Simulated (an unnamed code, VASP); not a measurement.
One calculation of InSb, two programs

The input POSCAR:

```
InSb
1.0
    0.0000000000      3.2795130081      3.2795130081
    3.2795130081      0.0000000000      3.2795130081
    3.2795130081      3.2795130081      0.0000000000
In Sb
1 1
Direct
    0.0000000000      0.0000000000      0.0000000000
    0.2500000000      0.2500000000      0.2500000000
```

File INCAR.step1:

```
ALGO = Normal
EDIFF = 1E-5
ENCUT = 520
GGA = PE
ISIF = 2
ISMEAR = -1
LASPH = True
LREAL = False
LWAVE = True
NBANDS = 16
NELM = 80
PREC = Accurate
SIGMA = 0.02
```

INCAR.step2

```
ALGO = Normal
EDIFF = 1E-6
ENCUT = 520
GGA = PE
HFSCREEN = 0.2079
ISIF = 2
ISMEAR = -1
ISTART = 1
LASPH = True
LCHARG = True
LELF = True
LHFCALC = True
LREAL = False
LVHAR = True
LWAVE = False
NBANDS = 16
NELM = 80
PREC = Accurate
PRECFOCK = Normal
SIGMA = 0.02
```

KPOINTS

```
k-points
0
Gamma
  4 4 4
```

Input for the unnamed code:

```yaml
crystal:
  lattice:
    - [0.0, 3.2795130081, 3.2795130081]
    - [3.2795130081, 0.0, 3.2795130081]
    - [3.2795130081, 3.2795130081, 0.0]
  atoms:
    - { symbol: In, position: [0.0, 0.0, 0.0] }
    - { symbol: Sb, position: [0.25, 0.25, 0.25] }
kpoints:
  mp_grid: { grid: [4, 4, 4] }
  band_path:
    path:
      - [0.0, 0.0, 0.0]
      - [-0.5, -0.5, 0.0]
      - [-0.375, -0.375, 0.25]
      - [-0.375, 0.0, 0.375]
      - [0.0, 0.0, 0.5]
      - [-0.5, -0.25, 0.25]
    npoints: 1
hamiltonian:
  xc: hse06
scf:
  occupations: { method: fermi_dirac, width: 0.02 }
  n_extra_bands: 4
output:
  forces: true
  stress: true
  eigenvalues: true
```

Alike in both runs: task single point; functional HSE06; k mesh 4 × 4 × 4; occupations fermi-dirac, width 0.02 eV; no spin polarisation.

|  | VASP | unnamed code |
| --- | --- | --- |
| version | VASP 6.6.1 | unnamed code |
| potentials or method | VASP PAW PBE potentials, release 64 (In_d, Sb) | plane waves, PAW |
| plane-wave cutoff (eV) | 520 | 420 |
| valence electrons in the cell | 18 | 28 |

VASP gave:

| Item | Value |
| --- | --- |
| pressure (GPa) | -0.6 |

Which values does the unnamed code return?

Pressure (GPa): -0.1.

VASP's potentials hold 18 valence electrons a cell and the unnamed code's 28, so a difference there can come from the potentials and not from the codes. The unnamed code's warnings: stress exchange threshold loose, stress scf threshold loose.

Neither program's run includes spin-orbit coupling.

Run times:

- unnamed code: 17 s of wall time on 4 threads of an Intel Xeon Platinum 8488C (Sapphire Rapids), started by `dft run input.yaml --threads 4 --pin off --max-ram 4608MiB --backend cpu --events-out ev --progress --plain --runs-dir out`.

Each time is that of a single run on a host shared with other jobs, which can slow it. A run may also have computed things that aren't shown. The unnamed code was a development build.
